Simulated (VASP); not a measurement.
A run of VASP 6.6.1 is set up as follows.

INCAR

```
PREC = Accurate ; ENCUT = 520
EDIFF = 1E-6 ; ISMEAR = 0
SIGMA = 0.15 ; LREAL = F
LASPH = T ; NELM = 60
ALGO = Normal ; ISIF = 2
LWAVE = F ; LCHARG = F
GGA = PE ; IVDW = 12
NBANDS = 11
```

The input KPOINTS:

```
Automatic mesh
0
Gamma
  21 21 12
```

File POSCAR:

```
C
1.0
    2.4646600538      0.0000000000      0.0000000000
   -1.2323300269      2.1344582183      0.0000000000
    0.0000000000      0.0000000000      3.5719697732
C
2
Direct
    0.3333333333      0.6666666667     -0.0263160122
    0.6666666667      0.3333333333      0.0263160122
```

Potentials or basis: VASP PAW PBE potentials, release 64 (C).

The run is started by

```console
$ cat potpaw_PBE.64/C/POTCAR > POTCAR
$ mpirun -np 1 vasp_std > vasp.out
```

**Question.** Predict the pressure.

**Answer.** -1.4 GPa.

**Question.** What does it give for the band gap on the k mesh?

**Answer.** Zero (bands 4 and 5 overlap by 0.91 eV).

**Question.** What does it give for the largest force?

**Answer.** 3.163 eV/Å.

**Question.** Predict the dispersion energy per atom.

**Answer.** -0.145 eV.

Forces in eV/Å, atoms in the order of the input:
```
C    0.000  0.000  3.163
C    0.000  0.000 -3.163
```

Caveat: the cell differs from its parent crystal (atoms displaced along a vibrational mode); the stress differs along the axes, from -5 to 0 GPa; forces of over 1 eV/Å act on the atoms, so gaps and moduli don't describe the material at rest.

The PBE+D3(BJ) single point behind this (2 atoms in its input) needed 60 s of wall time on one MPI rank of Intel Xeon Platinum 8259CL (Skylake/Cascade Lake). The host was shared, so the time is rough.
